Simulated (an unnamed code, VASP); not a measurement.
## One calculation of Al2Cu, two programs

```
CELL_PARAMETERS angstrom
4.08803 0.00000 0.00000
0.00000 4.08803 2.85133
0.00000 -4.08803 2.85133
ATOMIC_POSITIONS crystal
Al 0.50000 0.75000 0.75000
Al 0.50000 0.25000 0.25000
Al 0.00000 0.47860 0.02140
Al 0.00000 0.02140 0.47860
Cu 0.00000 0.49170 0.49170
Cu 0.00000 0.00830 0.00830
```

Change from the starting cell: mode 18 (357.7 1/cm) frozen in, largest displacement +0.175 Å.

Alike in both runs: task single point; functional r2SCAN; k mesh 12 × 10 × 10; occupations gaussian, width 0.15 eV; no spin polarisation.

|  | VASP | unnamed code |
| --- | --- | --- |
| version | VASP 6.6.1 | unnamed code |
| potentials or method | VASP PAW PBE potentials, release 64 (Al, Cu) | scalar-relativistic, plane waves, PAW |
| plane-wave cutoff (eV) | 520 | 500 |
| valence electrons in the cell | 34 | 50 |

The unnamed code gave:

```
gap on the k mesh at the Fermi level (eV)                     : none
pressure (GPa)                                                : 2.3
traceless stress, the component that is largest in VASP (GPa) : 1.59
rms of the force components (eV/Å)                            : 0.925
```

Question: Which values does VASP return?

Answer: gap on the k mesh at the Fermi level (eV): none; pressure (GPa): 2.2; traceless stress, the component that is largest in VASP (GPa): 1.61; rms of the force components (eV/Å): 0.926.

VASP's potentials were made for PBE, not for r2SCAN. Atom by atom the forces differ by 0.002 eV/Å (rms over components). A gap of «none» marks a metal or a gap that the smearing closes. VASP's potentials hold 34 valence electrons a cell and the unnamed code's 50, so a difference there can come from the potentials and not from the codes.

Cost of the runs:

|  | VASP | unnamed code |
| --- | --- | --- |
| wall time | not given | 13 s |
| run on | 1 core | 2 threads |
| processor | Intel Xeon 6975P-C (Granite Rapids) | AMD EPYC 9R45 (Zen 5) |
| launch command | `mpirun -np 1 vasp_std > vasp.out` | `dft run input.yaml --threads 2 --pin off --max-ram 5120MiB --backend cpu --events-out ev --progress --plain --runs-dir out` |

Each time is that of a single run on a host shared with other jobs, which can slow it. A time includes anything else that the run computed. The unnamed code was a development build.
